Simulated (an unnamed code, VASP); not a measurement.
Sc: VASP beside the unnamed code

The input INCAR:

```
  PREC = Accurate
  ENCUT = 500
  EDIFF = 1E-6
  ISMEAR = -1
  SIGMA = 0.1
  LREAL = F
  LASPH = T
  NELM = 120
  ALGO = Normal
  ISIF = 2
  LWAVE = F
  LCHARG = T
  GGA = CA
  LELF = T
  LVHAR = T
  NBANDS = 18
  GGA_COMPAT = F
```

Contents of KPOINTS:

```
regular mesh
0
Gamma
  7 7 4
```

Contents of POSCAR:

```
Sc
1.0
    3.2269060027      0.0000000000      0.0000000000
   -1.6134530014      2.7945825740      0.0000000000
    0.0000000000      0.0000000000      5.0094253455
Sc
2
Direct
    0.3333333333      0.6666666667      0.2500000000
    0.6666666667      0.3333333333      0.7500000000
```

Input for the unnamed code:

```yaml
crystal:
  lattice:
    - [3.2269060027, 0.0, 0.0]
    - [-1.6134530014, 2.794582574, 0.0]
    - [0.0, 0.0, 5.0094253455]
  atoms:
    - { symbol: Sc, position: [0.3333333333, 0.6666666667, 0.25] }
    - { symbol: Sc, position: [0.6666666667, 0.3333333333, 0.75] }
hamiltonian:
  xc: lda
  pseudopotentials:
    kind: paw
    paw:
      Sc: "pseudopotentials/Sc.paw"
basis:
  ecutwfc: 420
  fft_grid_basis: typed
kpoints:
  mp_grid: { grid: [7, 7, 4], shift: [0, 0, 0] }
magnetization:
  spin_polarized: false
scf:
  occupations: { method: fermi_dirac, width: 0.1 }
  lower_state_search: "off"
output:
  stress: true
```

Alike in both runs: task single point; functional LDA; k mesh 7 × 7 × 4; occupations fermi-dirac, width 0.1 eV; no spin polarisation.

|  | VASP | unnamed code |
| --- | --- | --- |
| version | VASP 6.6.1 | unnamed code |
| potentials or method | VASP PAW LDA potentials, release 64 (Sc_sv), cutoff 500 eV | plane waves (420 eV) with PAW, scalar-relativistic |
| valence electrons in the cell | 22 | 22 |

```tsv
	VASP	unnamed code	unnamed code less VASP
pressure (GPa)	0.1	0.0	-0.08
traceless stress, the component that is largest in VASP (GPa)	-0.13	-0.14	-0.002
```

LDA's correlation is that of Perdew and Zunger in VASP and of Perdew and Wang (1992) in the unnamed code.

Run times:

- unnamed code: 0.48 s of wall time on 2 threads of an Arm Neoverse V2, started by `dft run input.yaml --threads 2 --pin off --max-ram 5120MiB --backend cpu --events-out ev --progress --plain --runs-dir out`.

Each run was timed once on a host shared with other jobs, which can slow it. A time includes anything else that the run computed. The unnamed code was a development build. These times show the scale of the cost.
